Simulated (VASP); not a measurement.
Y: single point with r2SCAN

The system is Y.

```xyz
1
Lattice="0.0000 2.4805 2.4805 2.4805 0.0000 2.4805 2.4805 2.4805 0.0000" Properties=species:S:1:pos:R:3 pbc="T T T"
Y     0.0000    0.0000    0.0000
```

This isn't the form of Y at room conditions, which is hcp.

```json
{
  "Program": "VASP 6.6.1",
  "Task": "single point",
  "Functional": "r2SCAN",
  "Potentials or basis": "VASP PAW PBE potentials, release 64 (Y_sv)",
  "Cutoff": "520 eV",
  "k mesh": "17 × 17 × 17",
  "Occupations": "fermi-dirac, width 0.05 eV",
  "Spin": "collinear spin",
  "Starting moments": "[1.0] μB",
  "Dipole correction": "no",
  "Further INCAR settings": "ALGO = Normal; EDIFF = 1e-07; NBANDS = 16"
}
```

```
Pressure                                              : 3.6 GPa
Net moment                                            : 0.00 μB per cell
Valence electrons inside the program's atomic spheres : Y 9.52
```

Levels at points of the mesh, in eV from the Fermi level:
Spin up:
```csv
k point,band 3,band 4,band 5,band 6,band 7,band 8
"(0.00, 0.00, 0.00)",-23.00,-23.00,-5.08,2.12,2.12,2.12
```
Spin down:
```tsv
k point	band 1	band 2	band 3	band 4	band 5	band 6	band 7	band 8	band 9	band 10
(0.00, 0.00, 0.00)	-44.02	-23.00	-23.00	-23.00	-5.08	2.12	2.12	2.12	4.43	4.43
```

Wall time 8.4 min on 1 thread of AMD EPYC 9R45 96-Core Processor (Zen 5) (shared host), peak memory 0.27 GiB.

Caveat: the cell stands under pressure; the PAW data sets were made with another functional, which shifts forces and pressure a little.
